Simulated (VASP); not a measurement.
Wanted: the native input for a VASP 6.6.1 run.

```yaml
Task: single point
Functional: PBE
Dispersion: D3(BJ)
Potentials_or_basis: VASP PAW PBE potentials, release 64 (C)
Cutoff: 520 eV
k_mesh: 21 × 21 × 1
Occupations: gaussian, width 0.1 eV
Spin: no spin polarisation
Dipole_correction: yes
Further_INCAR_settings: ALGO = Normal; EDIFF = 1e-07; NBANDS = 11
```

The structure of C lies in POSCAR:

```
C
1.0
    2.4656677103      0.0000000000      0.0000000000
   -1.2328338551      2.2420974182      0.0000000000
    0.0000000000      0.0000000000     26.0024025614
C
2
Direct
    0.6661678903      0.3323357806      0.5000000000
    0.3338321097      0.6676642194      0.5000000000
```

This cell differs from its parent crystal: strain along y +0.050, then relaxed in part.

The input as run:

INCAR

```
SYSTEM = C
PREC = Accurate ; ENCUT = 520
EDIFF = 1E-7 ; ISMEAR = 0
SIGMA = 0.1 ; LREAL = .False.
LASPH = .True. ; NELM = 80
ALGO = Normal ; ISIF = 2
LWAVE = .False. ; LCHARG = .False.
LDIPOL = .True. ; IDIPOL = 3
DIPOL = 0.5 0.5 0.500 ; GGA = PE
IVDW = 12 ; NBANDS = 11
```

KPOINTS

```
regular mesh
0
Gamma
  21 21 1
  0 0 0
```

Potentials or basis: VASP PAW PBE potentials, release 64 (C).

Run with:

```console
$ cat potpaw_PBE.64/C/POTCAR > POTCAR
$ mpirun -np 1 vasp_std > vasp.out
```

It gave:

```json
{
 "Largest force": "0.007 eV/Å",
 "Dispersion energy per atom": "-0.086 eV"
}
```

Caveat: the cell differs from its parent crystal (strain along y +0.050, then relaxed in part).

Wall time 120 s on 1 thread of Intel(R) Xeon(R) 6975P-C (Granite Rapids) (shared host), peak memory 0.35 GiB.
